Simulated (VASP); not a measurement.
# As (Fd-3m) in VASP: further runs

As is run at these levels: r2SCAN, PBEsol; tasks: single point.

Program: VASP 6.6.1. These are calculated values, not measurements. Logs are shortened: lines on timing, memory, paths and dates and some standing lists are left out, and cuts for length are marked.

### 1 The cell of the first run

It takes space group Fd-3m (No. 227, cubic). Conventional cell: a = 4.600 Å, b = 4.600 Å, c = 4.600 Å, α = 90.00°, β = 90.00°, γ = 90.00°. Within 2.6 Å of As (site symmetry -43m) lie 4 As at 1.99 Å.

This isn't the form of As at room conditions, which is rhombohedral.

### 2 Single point, r2SCAN

POSCAR

```
As
1.0
    0.0000000000      2.2998931366      2.2998931366
    2.2998931366      0.0000000000      2.2998931366
    2.2998931366      2.2998931366      0.0000000000
As
2
Direct
   -0.1250000000     -0.1250000000     -0.1250000000
    0.1250000000      0.1250000000      0.1250000000
```

INCAR.step1

```
SYSTEM = As
  PREC = Accurate
  ENCUT = 550
  ISMEAR = 1
  SIGMA = 0.1
  LREAL = .False.
  LASPH = .True.
  NELM = 120
  NBANDS = 12
  GGA = PE
  ALGO = Normal
  EDIFF = 1E-5
  LWAVE = .True.
  LCHARG = .False.
  GGA_COMPAT = .False.
```

INCAR.step2

```
SYSTEM = As
  PREC = Accurate
  ENCUT = 550
  EDIFF = 1E-6
  ISMEAR = 1
  SIGMA = 0.1
  LREAL = .False.
  LASPH = .True.
  NELM = 120
  ALGO = Normal
  ISIF = 2
  LWAVE = .False.
  LCHARG = .False.
  METAGGA = R2SCAN
  LMIXTAU = .True.
  NBANDS = 12
  ISTART = 1
  GGA_COMPAT = .False.
```

KPOINTS

```
regular mesh
0
Gamma
  11 11 11
  0 0 0
```

Potentials or basis: VASP PAW PBE potentials, release 64 (As).

Started as:

```console
$ cat potpaw_PBE.64/As/POTCAR > POTCAR
$ cp INCAR.step1 INCAR
$ mpirun -np 1 vasp_std > vasp.out
$ cp INCAR.step2 INCAR
$ mpirun -np 1 vasp_std > vasp.out
```

OUTCAR:

```text
SYSTEM = As
   PREC = Accurate
   ENCUT = 550
   EDIFF = 1E-6
   ISMEAR = 1
   LREAL = .False.
   LASPH = .True.
   NELM = 120
   ISIF = 2
   METAGGA = R2SCAN
   ISTART = 1

 ion  position               nearest neighbor table
   1  0.875  0.875  0.875-   2 1.99   2 1.99   2 1.99   2 1.99
   2  0.125  0.125  0.125-   1 1.99   1 1.99   1 1.99   1 1.99

  LATTYP: Found a face centered cubic cell.
 ALAT       =     4.5997862732

  Lattice vectors:

 A1 = (   0.0000000000,   2.2998931366,   2.2998931366)
 A2 = (   2.2998931366,   0.0000000000,   2.2998931366)
 A3 = (   2.2998931366,   2.2998931366,   0.0000000000)

Analysis of symmetry for initial positions (statically):
=====================================================================
 Subroutine PRICEL returns:
 Original cell was already a primitive cell.

 Routine SETGRP: Setting up the symmetry group for a
 face centered cubic supercell.

 Subroutine GETGRP returns: Found 48 space group operations
 (whereof 12 operations were pure point group operations)
 out of a pool of 48 trial point group operations.

The static configuration has the point symmetry D_3d.
 The point group associated with its full space group is O_h .

Analysis of symmetry for dynamics (positions and initial velocities):
=====================================================================
 Subroutine PRICEL returns:
 Original cell was already a primitive cell.

 Routine SETGRP: Setting up the symmetry group for a
 face centered cubic supercell.

 Subroutine GETGRP returns: Found 48 space group operations
 (whereof 12 operations were pure point group operations)
 out of a pool of 48 trial point group operations.

The dynamic configuration has the point symmetry D_3d.
 The point group associated with its full space group is O_h .

 Subroutine INISYM returns: Found 48 space group operations
 (whereof 12 operations are pure point group operations),
 and found     1 'primitive' translations

----------------------------------------------------------------------------------------

                                     Primitive cell

  volume of cell :      24.3306

  direct lattice vectors                    reciprocal lattice vectors
     0.000000000  2.299893137  2.299893137    -0.217401405  0.217401405  0.217401405
     2.299893137  0.000000000  2.299893137     0.217401405 -0.217401405  0.217401405
     2.299893137  2.299893137  0.000000000     0.217401405  0.217401405 -0.217401405

  length of vectors
[... 93 lines left out ...]
   NELECT =      10.0000    total number of electrons
   NUPDOWN=      -1.0000    fix difference up-down
   EMIN   =  10.00;   EMAX   =-10.00  energy-range for DOS
   EFERMI =   0.00;   METHOD = LEGACY
   ISMEAR =     1;   SIGMA  =   0.10  broadening in eV -4-tet -1-fermi 0-gaus
   EFERMI_NEDOS =   21; number of points for ismear=-14 and -15
   IALGO  =     38    algorithm
   IMIX   =      4    mixing-type and parameters
     AMIX     =   0.40;   BMIX     =  1.00
     AMIX_MAG =   1.60;   BMIX_MAG =  1.00
  volume/ion in A,a.u.               =      12.17        82.10
  Fermi-wavevector in a.u.,A,eV,Ry     =   1.217187  2.300149 20.157620  1.481543
  Thomas-Fermi vector in A             =   2.352515
   LORBIT       =      0    0 simple, 1 ext, 2 COOP (PROOUT), +10 PAW based schemes
   METAGGA = R2SCAN    functional components
   LHFCALC =     F    Hartree Fock is set to
   AEXX    =    0.0000 exact exchange contribution
   IVDW    =     0    specifies the selected vdW correction
   LEPSILON=     F    determine dielectric tensor
   LRPA    =     F    only Hartree local field effects (RPA)
 non-spin polarized calculation
 Methfessel and Paxton  Order N= 1 SIGMA  =   0.10
  energy-cutoff  :      550.00
  volume of cell :       24.33
 maximum number of plane-waves:       725
 NGX is ok and might be reduce to    28

 number of electron      10.0000000 magnetization

 Free energy of the ion-electron system (eV)
  ---------------------------------------------------
  ext. energy  EPLUGINS =         0.00000000
  ---------------------------------------------------
  free energy    TOTEN  =       -18.66709622 eV

  energy without entropy =      -18.66683194  energy(sigma->0) =      -18.66700812

 E-fermi :  13.8782     XC(G=0): -13.1527

 val. band max:       13.8261454579   @ k =  -0.4545   0.1818   0.0909
 cond. band min:      13.9472716795   @ k =  -0.1818   0.0909   0.0000
 fundamental gap:      0.1211262215
 Fermi energy:        13.8781632694

 k-point     1 :       0.0000    0.0000    0.0000
  band No.  band energies     occupation
      1     -10.0209      2.00000
      2       9.4770      2.00000
      3       9.4770      2.00000
      4       9.4770      2.00000
      5      13.0333      2.00000
      6      13.0333      2.00000
      7      13.0333      2.00000
      8      15.8076     -0.00000
      9      20.1394      0.00000
     10      22.2020      0.00000
     11      22.2020      0.00000
     12      24.7806      0.00000
[... 331 lines left out ...]
 k-point    24 :      -0.1818    0.1818    0.0000
  band No.  band energies     occupation
      1      -8.2223      2.00000
      2       2.7484      2.00000
      3       4.4809      2.00000
      4       8.0079      2.00000
      5      14.2337     -0.00001
      6      15.0044     -0.00000
      7      16.0527      0.00000
      8      17.9880      0.00000
      9      19.0479      0.00000
     10      24.6158      0.00000
     11      25.8466      0.00000
     12      26.4180      0.00000

 [... further k-points ...]

------------------------ aborting loop because EDIFF is reached ----------------------------------------

  FORCE on cell =-STRESS in cart. coord.  units (eV):
  Direction    XX          YY          ZZ          XY          YZ          ZX
  --------------------------------------------------------------------------------------
  -------------------------------------------------------------------------------------
  Total       32.1237187     32.1237187     32.1237187      0.0000000      0.0000000     -0.0000000
  in kB     2115.3558212   2115.3558212   2115.3558212      0.0000000      0.0000000     -0.0000000
  external PRESSURE =    2115.3558212 kB  Pullay stress =       0.0000000 kB

 VOLUME and BASIS-vectors are now :
 -----------------------------------------------------------------------------
  energy-cutoff  :      550.00
  volume of cell :       24.33
      direct lattice vectors                 reciprocal lattice vectors
     0.000000000  2.299893137  2.299893137    -0.217401405  0.217401405  0.217401405
     2.299893137  0.000000000  2.299893137     0.217401405 -0.217401405  0.217401405
     2.299893137  2.299893137  0.000000000     0.217401405  0.217401405 -0.217401405

 POSITION                                       TOTAL-FORCE (eV/Angst)
 -----------------------------------------------------------------------------------
      4.02481      4.02481      4.02481         0.000000     -0.000000     -0.000000
      0.57497      0.57497      0.57497        -0.000000      0.000000      0.000000
 -----------------------------------------------------------------------------------
    total drift:                               -0.000000     -0.000000     -0.000000

  FREE ENERGIE OF THE ION-ELECTRON SYSTEM (eV)
  ---------------------------------------------------
  free  energy   TOTEN  =       -18.6670962155 eV

  energy  without entropy=      -18.6668319394  energy(sigma->0) =      -18.66700812
```

Run time: 59 s. Hardware: 1 thread of Intel Xeon (Emerald Rapids), shared host; peak memory 0.17 GiB.

What came out:

| Item | Value |
| --- | --- |
| Free energy | -18.6671 eV |
| Pressure | 211.5 GPa |
| Band gap on the k mesh | zero (bands 5 and 6 overlap by 3.90 eV) |

Levels at points of the mesh, in eV from the Fermi level:
```csv
k point,band 3,band 4,band 5,band 6,band 7,band 8
"(0.00, 0.00, 0.00)",-4.40,-4.40,-0.84,-0.84,-0.84,1.93
```

Caveat: the cell stands under pressure; the PAW data sets were made with another functional, which shifts forces and pressure a little.

(Continued in part 2 of 2.)

The gap in the log of VASP goes by the Fermi energy; the results here count the filled bands.